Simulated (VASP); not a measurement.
# MgO (Fm-3m) in VASP: notebook

Runs on MgO. Level: PBE. Tasks: relaxation of the atoms, single point.

All numbers are computed with VASP 6.6.1; they aren't measurements. Logs are shortened: lines on timing, memory, paths and dates and some standing lists are left out, and cuts for length are marked.

### Step 1. The cell of the first run

The structure is cubic, space group Fm-3m (No. 225). Conventional cell: a = 4.217 Å, b = 4.217 Å, c = 4.217 Å, α = 90.00°, β = 90.00°, γ = 90.00°. Mg (site symmetry m-3m) has 6 O at 2.11 Å within 2.8 Å. O (site symmetry m-3m) has 6 Mg at 2.11 Å within 2.8 Å.

### Step 2. Relaxation of the atoms, PBE

Input file INCAR:

```
SYSTEM = MgO
PREC     = Accurate       ! precision mode
ENCUT    = 520            ! plane-wave cutoff, eV
EDIFF    = 1E-7           ! SCF threshold, eV
ISMEAR   = -1             ! smearing method
SIGMA    = 0.02           ! smearing width, eV
LREAL    = .FALSE.        ! projectors in reciprocal space
LASPH    = .TRUE.         ! aspherical terms in the spheres
NELM     = 120            ! most SCF steps
ALGO     = Normal         ! electronic algorithm
ISIF     = 2              ! what is computed and relaxed
LWAVE    = .FALSE.        ! write WAVECAR
LCHARG   = .FALSE.        ! write CHGCAR
GGA      = PE             ! functional
IBRION   = 2              ! ionic algorithm
NSW      = 80             ! ionic steps
EDIFFG   = -0.02          ! ionic threshold
GGA_COMPAT= .FALSE.      
NELMIN   = 4
```

Input file KPOINTS:

```
regular mesh
0
G
  8 8 8
  0 0 0
```

Input file POSCAR:

```
MgO
1.0
    0.0000000000      2.1085000000      2.1085000000
    2.1085000000      0.0000000000      2.1085000000
    2.1085000000      2.1085000000      0.0000000000
Mg O
1 1
Direct
    0.0000000000      0.0000000000      0.0000000000
    0.5000000000      0.5000000000      0.5000000000
```

Potentials or basis: VASP PAW PBE potentials, release 64 (Mg, O).

On the command line:

```sh
cat potpaw_PBE.64/Mg/POTCAR potpaw_PBE.64/O/POTCAR > POTCAR
mpirun -np 1 vasp_std > vasp.out
```

OUTCAR:

```text
SYSTEM = MgO
   PREC = Accurate
   ENCUT = 520
   EDIFF = 1E-7
   ISMEAR = -1
   LREAL = .FALSE.
   LASPH = .TRUE.
   NELM = 120
   ISIF = 2
   GGA = PE
   IBRION = 2
   NSW = 80
   EDIFFG = -0.02
   NELMIN = 4

 ion  position               nearest neighbor table
   1  0.000  0.000  0.000-   2 2.11   2 2.11   2 2.11   2 2.11   2 2.11   2 2.11
   2  0.500  0.500  0.500-   1 2.11   1 2.11   1 2.11   1 2.11   1 2.11   1 2.11

  LATTYP: Found a face centered cubic cell.
 ALAT       =     4.2170000000

  Lattice vectors:

 A1 = (   0.0000000000,   2.1085000000,   2.1085000000)
 A2 = (   2.1085000000,   0.0000000000,   2.1085000000)
 A3 = (   2.1085000000,   2.1085000000,   0.0000000000)

Analysis of symmetry for initial positions (statically):
=====================================================================
 Subroutine PRICEL returns:
 Original cell was already a primitive cell.

 Routine SETGRP: Setting up the symmetry group for a
 face centered cubic supercell.

 Subroutine GETGRP returns: Found 48 space group operations
 (whereof 48 operations were pure point group operations)
 out of a pool of 48 trial point group operations.

The static configuration has the point symmetry O_h .

Analysis of symmetry for dynamics (positions and initial velocities):
=====================================================================
 Subroutine PRICEL returns:
 Original cell was already a primitive cell.

 Routine SETGRP: Setting up the symmetry group for a
 face centered cubic supercell.

 Subroutine GETGRP returns: Found 48 space group operations
 (whereof 48 operations were pure point group operations)
 out of a pool of 48 trial point group operations.

The dynamic configuration has the point symmetry O_h .

 Subroutine INISYM returns: Found 48 space group operations
 (whereof 48 operations are pure point group operations),
 and found     1 'primitive' translations

----------------------------------------------------------------------------------------

                                     Primitive cell

  volume of cell :      18.7478

  direct lattice vectors                    reciprocal lattice vectors
     0.000000000  2.108500000  2.108500000    -0.237135404  0.237135404  0.237135404
     2.108500000  0.000000000  2.108500000     0.237135404 -0.237135404  0.237135404
[... 89 lines left out ...]
   IBRION =      2    ionic relax: 0-MD 1-quasi-New 2-CG
   NFREE  =      1    steps in history (QN), initial steepest desc. (CG)
   ISIF   =      2    stress and relaxation
   ISYM   =      2    0-nonsym 1-usesym 2-fastsym
   POTIM  = 0.5000    time-step for ionic-motion
   TEBEG  =    0.0;   TEEND  =   0.0 temperature during run
   PSTRESS=    0.0 pullay stress
   NELECT =       8.0000    total number of electrons
   NUPDOWN=      -1.0000    fix difference up-down
   EMIN   =  10.00;   EMAX   =-10.00  energy-range for DOS
   EFERMI =   0.00;   METHOD = LEGACY
   ISMEAR =    -1;   SIGMA  =   0.02  broadening in eV -4-tet -1-fermi 0-gaus
   EFERMI_NEDOS =   21; number of points for ismear=-14 and -15
   IALGO  =     38    algorithm
   IMIX   =      4    mixing-type and parameters
     AMIX     =   0.40;   BMIX     =  1.00
     AMIX_MAG =   1.60;   BMIX_MAG =  1.00
  volume/ion in A,a.u.               =       9.37        63.26
  Fermi-wavevector in a.u.,A,eV,Ry     =   1.232503  2.329092 20.668107  1.519063
  Thomas-Fermi vector in A             =   2.367270
   LORBIT       =      0    0 simple, 1 ext, 2 COOP (PROOUT), +10 PAW based schemes
   GGA     = PE    functional components
   LHFCALC =     F    Hartree Fock is set to
   AEXX    =    0.0000 exact exchange contribution
   IVDW    =     0    specifies the selected vdW correction
   LEPSILON=     F    determine dielectric tensor
   LRPA    =     F    only Hartree local field effects (RPA)
 conjugate gradient relaxation of ions
 non-spin polarized calculation
  energy-cutoff  :      520.00
  volume of cell :       18.75
 maximum number of plane-waves:       531
 NGX is ok and might be reduce to    24

 number of electron       8.0000005 magnetization

 Free energy of the ion-electron system (eV)
  ---------------------------------------------------
  ext. energy  EPLUGINS =         0.00000000
  ---------------------------------------------------
  free energy    TOTEN  =       -11.90710844 eV

  energy without entropy =      -11.90710844  energy(sigma->0) =      -11.90710844

 E-fermi :   3.6042     XC(G=0): -11.0620

 val. band max:        3.1606035526   @ k =   0.0000   0.0000   0.0000
 cond. band min:       7.8529410618   @ k =   0.0000   0.0000   0.0000
 fundamental gap:      4.6923375092
 Fermi energy:         3.6042319284

 k-point     1 :       0.0000    0.0000    0.0000
  band No.  band energies     occupation
      1     -14.0849      2.00000
      2       3.1606      2.00000
      3       3.1606      2.00000
      4       3.1606      2.00000
      5       7.8529      0.00000
      6      18.9405      0.00000
      7      18.9405      0.00000
      8      18.9405      0.00000
[... 243 lines left out ...]
 k-point    24 :      -0.3750    0.2500    0.1250
  band No.  band energies     occupation
      1     -12.6596      2.00000
      2      -0.8252      2.00000
      3       1.2344      2.00000
      4       2.1790      2.00000
      5      12.8080      0.00000
      6      15.3265      0.00000
      7      16.6136      0.00000
      8      20.0157      0.00000

 [... further k-points ...]

------------------------ aborting loop because EDIFF is reached ----------------------------------------

  FORCE on cell =-STRESS in cart. coord.  units (eV):
  Direction    XX          YY          ZZ          XY          YZ          ZX
  --------------------------------------------------------------------------------------
  -------------------------------------------------------------------------------------
  Total        0.3946132      0.3946132      0.3946132      0.0000000      0.0000000      0.0000000
  in kB       33.7233988     33.7233988     33.7233988      0.0000000      0.0000000      0.0000000
  external PRESSURE =      33.7233988 kB  Pullay stress =       0.0000000 kB

 VOLUME and BASIS-vectors are now :
 -----------------------------------------------------------------------------
  energy-cutoff  :      520.00
  volume of cell :       18.75
      direct lattice vectors                 reciprocal lattice vectors
     0.000000000  2.108500000  2.108500000    -0.237135404  0.237135404  0.237135404
     2.108500000  0.000000000  2.108500000     0.237135404 -0.237135404  0.237135404
     2.108500000  2.108500000  0.000000000     0.237135404  0.237135404 -0.237135404

 POSITION                                       TOTAL-FORCE (eV/Angst)
 -----------------------------------------------------------------------------------
      0.00000      0.00000      0.00000        -0.000000     -0.000000      0.000000
      2.10850      2.10850      2.10850         0.000000      0.000000     -0.000000
 -----------------------------------------------------------------------------------
    total drift:                               -0.000000     -0.000000      0.000000

  FREE ENERGIE OF THE ION-ELECTRON SYSTEM (eV)
  ---------------------------------------------------
  free  energy   TOTEN  =       -11.9071084412 eV

  energy  without entropy=      -11.9071084411  energy(sigma->0) =      -11.90710844

 reached required accuracy - stopping structural energy minimisation
```

OSZICAR:

```text
N       E                     dE             d eps       ncg     rms          rms(c)
DAV:   1     0.182630936686E+02    0.18263E+02   -0.47151E+03   504   0.876E+02
DAV:   2    -0.130136125467E+02   -0.31277E+02   -0.30398E+02   568   0.148E+02
DAV:   3    -0.134661734358E+02   -0.45256E+00   -0.45256E+00   552   0.217E+01
DAV:   4    -0.134668890303E+02   -0.71559E-03   -0.71559E-03   632   0.847E-01
DAV:   5    -0.134668893376E+02   -0.30727E-06   -0.30727E-06   600   0.138E-02    0.722E+00
DAV:   6    -0.119268271877E+02    0.15401E+01   -0.10089E+01   464   0.224E+01    0.227E+00
DAV:   7    -0.119124420601E+02    0.14385E-01   -0.44768E-02   480   0.259E+00    0.132E+00
DAV:   8    -0.119070914725E+02    0.53506E-02   -0.24448E-02   464   0.238E+00    0.156E-01
DAV:   9    -0.119070010323E+02    0.90440E-04   -0.41282E-04   648   0.181E-01    0.727E-02
DAV:  10    -0.119071083986E+02   -0.10737E-03   -0.13091E-04   472   0.122E-01    0.537E-03
DAV:  11    -0.119071085650E+02   -0.16632E-06   -0.70962E-07   648   0.831E-03    0.287E-03
DAV:  12    -0.119071084552E+02    0.10980E-06   -0.39896E-07   472   0.558E-03    0.263E-04
DAV:  13    -0.119071084412E+02    0.14010E-07   -0.33632E-09   304   0.730E-04
   1 F= -.11907108E+02 E0= -.11907108E+02  d E =-.119071E+02
```

It took 7.1 s on 1 thread of Intel Xeon 8481C, shared host; peak memory 0.14 GiB.

Results:

```yaml
Free_energy: -11.9071 eV
Pressure_after_relaxing: 3.4 GPa
Band_gap_on_the_k_mesh: 4.69 eV
```

Final structure:
```
CELL_PARAMETERS angstrom
0.00000 2.10850 2.10850
2.10850 0.00000 2.10850
2.10850 2.10850 0.00000
ATOMIC_POSITIONS crystal
Mg 0.00000 0.00000 0.00000
O 0.50000 0.50000 0.50000
```

Caveat: the relaxation stopped at its first step, so nothing moved.

### Step 3. Single point, PBE

Input file INCAR:

```
PREC = Accurate
ENCUT = 600
EDIFF = 1E-6
ISMEAR = -1
SIGMA = 0.02
LREAL = F
LASPH = T
NELM = 120
ALGO = Normal
ISIF = 2
LWAVE = F
LCHARG = F
GGA = PE
NBANDS = 11
GGA_COMPAT = F
```

Input file KPOINTS:

```
Automatic mesh
0
Gamma
  8 8 8
```

POSCAR is that of step 2.

Potentials or basis: VASP PAW PBE potentials, release 64 (Mg, O).

On the command line:

```sh
cat potpaw_PBE.64/Mg/POTCAR potpaw_PBE.64/O/POTCAR > POTCAR
mpirun -np 1 vasp_std > vasp.out
```

It took 8 s on 1 thread of Intel Xeon (Emerald Rapids), shared host; peak memory 0.14 GiB.

The run converged. Its results:

| Property | Result |
| --- | --- |
| Free energy | -11.9106 eV |
| Pressure | 3.1 GPa |
| Band gap on the k mesh | 4.69 eV |

Levels at points of the mesh, in eV from the valence-band top:
```tsv
k point	band 1	band 2	band 3	band 4	band 5	band 6	band 7	band 8	band 9
(0.00, 0.00, 0.00)	-17.24	0.00	0.00	0.00	4.69	15.78	15.78	15.78	19.69
(0.50, 0.00, 0.00)	-15.97	-4.60	-0.65	-0.65	7.88	12.57	16.28	16.28	20.84
(0.50, 0.50, 0.00)	-15.71	-4.07	-1.34	-1.34	9.12	9.93	13.06	18.92	18.92
```

Caveat: the cell stands under pressure.
